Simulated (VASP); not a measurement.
Input of a VASP 6.6.1 run:

The input INCAR:

```
PREC = Accurate
ENCUT = 520
EDIFF = 1E-6
ISMEAR = 0
SIGMA = 0.15
LREAL = F
LASPH = T
NELM = 80
ALGO = Normal
ISIF = 2
LWAVE = F
LCHARG = F
GGA = PE
NBANDS = 26
```

File KPOINTS:

```
regular mesh
0
Gamma
  10 10 10
```

The input POSCAR:

```
Si
1.0
   -3.4661007407      3.4661007407      3.0723516966
    3.4661007407     -3.4661007407      3.0723516966
    3.4661007407      3.4661007407     -3.0723516966
Si
8
Direct
    0.2028545115      0.2028545115      0.2028545115
    0.5000000000      0.0000000000      0.2971454885
    0.2971454885      0.5000000000      0.0000000000
    0.0000000000      0.2971454885      0.5000000000
    0.7971454885      0.7971454885      0.7971454885
    0.5000000000      0.0000000000      0.7028545115
    0.7028545115      0.5000000000      0.0000000000
    0.0000000000      0.7028545115      0.5000000000
```

Potentials or basis: VASP PAW PBE potentials, release 64 (Si).

The run is started by

```bash
$ cat potpaw_PBE.64/Si/POTCAR > POTCAR
$ mpirun -np 1 vasp_std > vasp.out
```

Task: What does it give for the largest force?

Result: 0.740 eV/Å.

Task: Estimate the band gap on the k mesh.

Result: Zero (bands 16 and 17 overlap by 0.39 eV).

Task: Predict the pressure.

Result: 0.3 GPa.

Stress tensor (GPa, compression positive):
```
-5.10  0.00  0.00
 0.00 -4.14  0.00
 0.00  0.00 10.25
```

Caveat: the stress differs along the axes, from -5 to 10 GPa; semilocal functionals underestimate gaps, and a narrow one can read as zero.

Run time: the PBE single point behind this (8 atoms in its input) took 6.7 min of wall time on one MPI rank of AMD EPYC 9R45 (Zen 5). The host was shared, so the time is rough.
